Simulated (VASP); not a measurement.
# BeZn3Te4 (P6mm) in VASP: single point with PBE

Aim: the single point of BeZn3Te4 with PBE.

Everything below comes from runs of VASP 6.6.1. Logs are shortened: lines on timing, memory, paths and dates and some standing lists are left out, and cuts for length are marked.

## (1) The cell of the first run

The structure is hexagonal, space group P6mm (No. 183). The conventional cell has a = 6.166 Å, b = 6.166 Å, c = 5.990 Å, α = 90.00°, β = 90.00°, γ = 120.00°. Within 3.5 Å of Be (site symmetry 6mm) lie 2 Te at 2.57 to 3.42 Å and 6 Zn at 3.10 Å. Within 3.9 Å of Zn (site symmetry 2mm) lie 2 Te at 2.99 to 3.00 Å and 4 Zn at 3.08 Å and 2 Be at 3.10 Å. Within 3.9 Å of Te (site symmetry 2mm) lie 2 Zn at 2.99 to 3.00 Å and 6 Te at 3.08 to 3.09 Å. Within 3.5 Å of Te (site symmetry 6mm) lie 2 Be at 2.57 to 3.42 Å and 6 Te at 3.09 Å.

The cell was generated, and may not be a known phase.

## (2) Single point, PBE

Contents of INCAR:

```
SYSTEM = BeZn3Te4
PREC     = Accurate       ! precision mode
ENCUT    = 600            ! plane-wave cutoff, eV
EDIFF    = 1E-6           ! SCF threshold, eV
ISMEAR   = 0              ! smearing method
SIGMA    = 0.2            ! smearing width, eV
LREAL    = .False.        ! projectors in reciprocal space
LASPH    = .True.         ! aspherical terms in the spheres
NELM     = 120            ! most SCF steps
ALGO     = Normal         ! electronic algorithm
ISIF     = 2              ! what is computed and relaxed
LWAVE    = .False.        ! write WAVECAR
LCHARG   = .True.         ! write CHGCAR
GGA      = PE             ! functional
LELF     = .True.         ! ELF
LVHAR    = .True.       
NBANDS   = 41             ! bands
GGA_COMPAT= .False.
```

Contents of KPOINTS:

```
regular mesh
0
Gamma
  3 3 3
  0 0 0
```

Contents of POSCAR:

```
BeZn3Te4
1.0
    6.1664385488     -0.0000000029      0.0000000000
   -3.0832192719      5.3402924356      0.0000000000
    0.0000000000      0.0000000000      5.9900215150
Be Zn Te
1 3 4
Direct
    0.0000000000      0.0000000000      0.6090064950
    0.5000000000      0.0000000000      0.5613801572
    0.0000000000      0.5000000000      0.5613801572
    0.5000000000      0.5000000000      0.5613801572
    0.5000000000      0.0000000000      1.0614764851
    0.0000000000      0.5000000000      1.0614764851
    0.5000000000      0.5000000000      1.0614764851
    0.0000000000      0.0000000000      0.0375105482
```

Potentials or basis: VASP PAW PBE potentials, release 64 (Be, Zn, Te).

Run with:

```console
cat potpaw_PBE.64/Be/POTCAR potpaw_PBE.64/Zn/POTCAR potpaw_PBE.64/Te/POTCAR > POTCAR
mpirun -np 1 vasp_std > vasp.out
```

OUTCAR:

```text
SYSTEM = BeZn3Te4
   PREC = Accurate
   ENCUT = 600
   EDIFF = 1E-6
   ISMEAR = 0
   LREAL = .False.
   LASPH = .True.
   NELM = 120
   ISIF = 2
   GGA = PE

 ion  position               nearest neighbor table
   1  0.000  0.000  0.609-   8 2.57
   2  0.500  0.000  0.561-   5 2.99   5 3.00
   3  0.000  0.500  0.561-   6 2.99   6 3.00
   4  0.500  0.500  0.561-   7 2.99   7 3.00
   5  0.500  0.000  0.061-   2 2.99   2 3.00   6 3.08   6 3.08   7 3.08   7 3.08   8 3.09   8 3.09

   6  0.000  0.500  0.061-   3 2.99   3 3.00   7 3.08   7 3.08   5 3.08   5 3.08   8 3.09   8 3.09

   7  0.500  0.500  0.061-   4 2.99   4 3.00   6 3.08   6 3.08   5 3.08   5 3.08   8 3.09   8 3.09

   8  0.000  0.000  0.038-   1 2.57   5 3.09   5 3.09   7 3.09   7 3.09   6 3.09   6 3.09

  LATTYP: Found a hexagonal cell.
 ALAT       =     6.1664385488
 C/A-ratio  =     0.9713907740

  Lattice vectors:

 A1 = (   6.1664385488,  -0.0000000029,   0.0000000000)
 A2 = (  -3.0832192719,   5.3402924356,   0.0000000000)
 A3 = (   0.0000000000,   0.0000000000,   5.9900215150)

Analysis of symmetry for initial positions (statically):
=====================================================================
 Subroutine PRICEL returns:
 Original cell was already a primitive cell.

 Routine SETGRP: Setting up the symmetry group for a
 hexagonal supercell.

 Subroutine GETGRP returns: Found 12 space group operations
 (whereof 12 operations were pure point group operations)
 out of a pool of 24 trial point group operations.

The static configuration has the point symmetry C_6v.

Analysis of symmetry for dynamics (positions and initial velocities):
=====================================================================
 Subroutine PRICEL returns:
 Original cell was already a primitive cell.

 Routine SETGRP: Setting up the symmetry group for a
 hexagonal supercell.

 Subroutine GETGRP returns: Found 12 space group operations
 (whereof 12 operations were pure point group operations)
 out of a pool of 24 trial point group operations.

The dynamic configuration has the point symmetry C_6v.

 Subroutine INISYM returns: Found 12 space group operations
 (whereof 12 operations are pure point group operations),
 and found     1 'primitive' translations

----------------------------------------------------------------------------------------

                                     Primitive cell

  volume of cell :     197.2549

  direct lattice vectors                    reciprocal lattice vectors
     6.166438549 -0.000000003  0.000000000     0.162168161  0.093627831  0.000000000
    -3.083219272  5.340292436  0.000000000     0.000000000  0.187255663  0.000000000
     0.000000000  0.000000000  5.990021515     0.000000000  0.000000000  0.166944309

  length of vectors
     6.166438549  6.166438549  5.990021515     0.187255663  0.187255663  0.166944309

  position of ions in fractional coordinates (direct lattice)
     0.000000000  0.000000000  0.609006495
     0.500000000  0.000000000  0.561380157
     0.000000000  0.500000000  0.561380157
     0.500000000  0.500000000  0.561380157
     0.500000000  0.000000000  0.061476485
     0.000000000  0.500000000  0.061476485
     0.500000000  0.500000000  0.061476485
     0.000000000  0.000000000  0.037510548

  ion indices of the primitive-cell ions
   primitive index   ion index
                 1           1
                 2           2
                 3           3
                 4           4
                 5           5
                 6           6
                 7           7
                 8           8

----------------------------------------------------------------------------------------

 KPOINTS: regular mesh

Automatic generation of k-mesh.
 Grid dimensions read from file:
 generate k-points for:    3    3    3

 Generating k-lattice:

  Cartesian coordinates                     Fractional coordinates (reciprocal lattice)
     0.054056054  0.031209277  0.000000000     0.333333333  0.000000000  0.000000000
     0.000000000  0.062418554  0.000000000    -0.000000000  0.333333333  0.000000000
     0.000000000  0.000000000  0.055648103     0.000000000  0.000000000  0.333333333

  Length of vectors
     0.062418554  0.062418554  0.055648103

  Shift w.r.t. Gamma in fractional coordinates (k-lattice)
     0.000000000  0.000000000  0.000000000

 Subroutine IBZKPT returns following result:
 ===========================================

 Found      6 irreducible k-points:

 Following reciprocal coordinates:
            Coordinates               Weight
  0.000000  0.000000  0.000000      1.000000
  0.333333  0.000000  0.000000      6.000000
  0.333333  0.333333  0.000000      2.000000
  0.000000  0.000000  0.333333      2.000000
  0.333333  0.000000  0.333333     12.000000
  0.333333  0.333333  0.333333      4.000000
   k-points           NKPTS =      6   k-points in BZ     NKDIM =      6   number of bands    NBANDS=     41
   number of dos      NEDOS =    301   number of ions     NIONS =      8
   total plane-waves  NPLWV = 120000
   dimension x,y,z NGX =    50 NGY =   50 NGZ =   48
   dimension x,y,z NGXF=   100 NGYF=  100 NGZF=   96
   ions per type =               1   3   4
   NGX,Y,Z   is equivalent  to a cutoff of  13.48, 13.48, 13.32 a.u.
   NGXF,Y,Z  is equivalent  to a cutoff of  26.96, 26.96, 26.64 a.u.
 SYSTEM =  BeZn3Te4
   PREC   = accura    normal or accurate (medium, high low for compatibility)
   ISTART =      0    job   : 0-new  1-cont  2-samecut
   ICHARG =      2    charge: 1-file 2-atom 10-const
   ISPIN  =      1    spin polarized calculation?
   LNONCOLLINEAR =      F non collinear calculations
   LSORBIT =      F    spin-orbit coupling
   LASPH  =      T    aspherical Exc in radial PAW
   ENCUT  =  600.0 eV  44.10 Ry    6.64 a.u.  12.32 12.32 11.96*2*pi/ulx,y,z
   NELM   =    120;   NELMIN=  2; NELMDL= -5     # of ELM steps
   EDIFF  = 0.1E-05   stopping-criterion for ELM
   LREAL  =      F    real-space projection
   EDIFFG = 0.1E-04   stopping-criterion for IOM
   NSW    =      0    number of steps for IOM
   IBRION =     -1    ionic relax: 0-MD 1-quasi-New 2-CG
   NFREE  =      0    steps in history (QN), initial steepest desc. (CG)
   ISIF   =      2    stress and relaxation
   ISYM   =      2    0-nonsym 1-usesym 2-fastsym
   POTIM  = 0.5000    time-step for ionic-motion
   TEBEG  =    0.0;   TEEND  =   0.0 temperature during run
   PSTRESS=    0.0 pullay stress
   NELECT =      62.0000    total number of electrons
   NUPDOWN=      -1.0000    fix difference up-down
   EMIN   =  10.00;   EMAX   =-10.00  energy-range for DOS
   EFERMI =   0.00;   METHOD = LEGACY
   ISMEAR =     0;   SIGMA  =   0.20  broadening in eV -4-tet -1-fermi 0-gaus
   EFERMI_NEDOS =   21; number of points for ismear=-14 and -15
   IALGO  =     38    algorithm
   IMIX   =      4    mixing-type and parameters
     AMIX     =   0.40;   BMIX     =  1.00
     AMIX_MAG =   1.60;   BMIX_MAG =  1.00
  volume/ion in A,a.u.               =      24.66       166.39
  Fermi-wavevector in a.u.,A,eV,Ry     =   1.113088  2.103431 16.857137  1.238965
  Thomas-Fermi vector in A             =   2.249669
   LORBIT       =      0    0 simple, 1 ext, 2 COOP (PROOUT), +10 PAW based schemes
   GGA     = PE    functional components
   LHFCALC =     F    Hartree Fock is set to
   AEXX    =    0.0000 exact exchange contribution
   IVDW    =     0    specifies the selected vdW correction
   LEPSILON=     F    determine dielectric tensor
   LRPA    =     F    only Hartree local field effects (RPA)
 non-spin polarized calculation
 Gauss-broadening in eV      SIGMA  =   0.20
  energy-cutoff  :      600.00
  volume of cell :      197.25
 maximum number of plane-waves:      6636
 NGX is ok and might be reduce to    50

 number of electron      61.9999989 magnetization

 Free energy of the ion-electron system (eV)
  ---------------------------------------------------
  ext. energy  EPLUGINS =         0.00000000
  ---------------------------------------------------
  free energy    TOTEN  =       -16.20864673 eV

  energy without entropy =      -16.07852936  energy(sigma->0) =      -16.14358805

 E-fermi :   5.2180     XC(G=0):  -9.7011

 val. band max:        5.1215563071   @ k =   0.0000   0.0000   0.0000
 cond. band min:       5.3070055566   @ k =   0.3333   0.0000   0.3333
 fundamental gap:      0.1854492495
 Fermi energy:         5.2180218760

 k-point     1 :       0.0000    0.0000    0.0000
  band No.  band energies     occupation
      1      -9.3069      2.00000
      2      -5.5679      2.00000
      3      -5.5283      2.00000
      4      -5.5283      2.00000
      5      -1.8615      2.00000
      6      -1.7207      2.00000
[... 33 lines left out ...]
     40       9.6983      0.00000
     41       9.6983      0.00000

 k-point     2 :       0.3333    0.0000    0.0000
  band No.  band energies     occupation
      1      -8.7409      2.00000
      2      -7.1240      2.00000
      3      -5.7860      2.00000
      4      -5.7630      2.00000
      5      -1.7752      2.00000
      6      -1.6901      2.00000
[... 33 lines left out ...]
     40       9.5612      0.00000
     41      10.4919      0.00000

 k-point     3 :       0.3333    0.3333    0.0000
  band No.  band energies     occupation
      1      -7.6486      2.00000
      2      -7.6378      2.00000
      3      -7.6378      2.00000
      4      -4.8104      2.00000
      5      -1.6542      2.00000
      6      -1.6498      2.00000
[... 33 lines left out ...]
     40      10.8036      0.00000
     41      10.8036      0.00000

 k-point     4 :       0.0000    0.0000    0.3333
  band No.  band energies     occupation
      1      -9.2783      2.00000
      2      -5.5510      2.00000
      3      -5.4724      2.00000
      4      -5.4724      2.00000
      5      -1.9517      2.00000
      6      -1.8633      2.00000
[... 33 lines left out ...]
     40      10.2755      0.00000
     41      10.3103      0.00000

 k-point     5 :       0.3333    0.0000    0.3333
  band No.  band energies     occupation
      1      -8.7119      2.00000
      2      -7.0924      2.00000
      3      -5.7584      2.00000
      4      -5.7126      2.00000
      5      -1.7842      2.00000
      6      -1.7119      2.00000
[... 33 lines left out ...]
     40       9.4949      0.00000
     41       9.9213      0.00000

 k-point     6 :       0.3333    0.3333    0.3333
  band No.  band energies     occupation
      1      -7.6315      2.00000
      2      -7.6006      2.00000
      3      -7.6006      2.00000
      4      -4.7597      2.00000
      5      -1.7014      2.00000
      6      -1.7014      2.00000
[... 33 lines left out ...]
     40       8.8780      0.00000
     41      10.2617      0.00000

------------------------ aborting loop because EDIFF is reached ----------------------------------------

  FORCE on cell =-STRESS in cart. coord.  units (eV):
  Direction    XX          YY          ZZ          XY          YZ          ZX
  --------------------------------------------------------------------------------------
  -------------------------------------------------------------------------------------
  Total        0.3843306      0.3843306      0.4506443     -0.0000000      0.0000000      0.0000000
  in kB        3.1216755      3.1216755      3.6602992     -0.0000000      0.0000000      0.0000000
  external PRESSURE =       3.3012167 kB  Pullay stress =       0.0000000 kB

 VOLUME and BASIS-vectors are now :
 -----------------------------------------------------------------------------
  energy-cutoff  :      600.00
  volume of cell :      197.25
      direct lattice vectors                 reciprocal lattice vectors
     6.166438549 -0.000000003  0.000000000     0.162168161  0.093627831  0.000000000
    -3.083219272  5.340292436  0.000000000     0.000000000  0.187255663  0.000000000
     0.000000000  0.000000000  5.990021515     0.000000000  0.000000000  0.166944309

 POSITION                                       TOTAL-FORCE (eV/Angst)
 -----------------------------------------------------------------------------------
      0.00000      0.00000      3.64796         0.000000      0.000000     -0.074175
      3.08322     -0.00000      3.36268        -0.000000     -0.000000     -0.012812
     -1.54161      2.67015      3.36268         0.000000     -0.000000     -0.012812
      1.54161      2.67015      3.36268        -0.000000     -0.000000     -0.012812
      3.08322     -0.00000      0.36825         0.000000      0.000000      0.029631
     -1.54161      2.67015      0.36825        -0.000000     -0.000000      0.029631
      1.54161      2.67015      0.36825        -0.000000      0.000000      0.029631
      0.00000      0.00000      0.22469         0.000000      0.000000      0.023717
 -----------------------------------------------------------------------------------
    total drift:                                0.000000      0.000000      0.002448

  FREE ENERGIE OF THE ION-ELECTRON SYSTEM (eV)
  ---------------------------------------------------
  free  energy   TOTEN  =       -16.2086467341 eV

  energy  without entropy=      -16.0785293624  energy(sigma->0) =      -16.14358805
```

Wall time 79 s (1 thread of Intel Xeon 8481C, shared host); peak memory 0.36 GiB.

What came out:

```yaml
Free_energy: -16.2086 eV
Pressure: 0.3 GPa
Largest_force: 0.074 eV/Å
Band_gap_on_the_k_mesh: zero (bands 31 and 32 overlap by 1.91 eV)
```

Forces on the atoms (eV/Å):
```
Be   0.000  0.000 -0.074
Zn   0.000  0.000 -0.013
Zn   0.000  0.000 -0.013
Zn   0.000  0.000 -0.013
Te   0.000  0.000  0.030
Te   0.000  0.000  0.030
Te   0.000  0.000  0.030
Te   0.000  0.000  0.024
```

Caveat: the k points lie up to 0.39 Å⁻¹ apart, too coarse for converged energies and pressures of a metal; spin-orbit coupling is left out, which moves the levels of the heavy elements.

The gap in the log of VASP goes by the Fermi energy; the results here count the filled bands.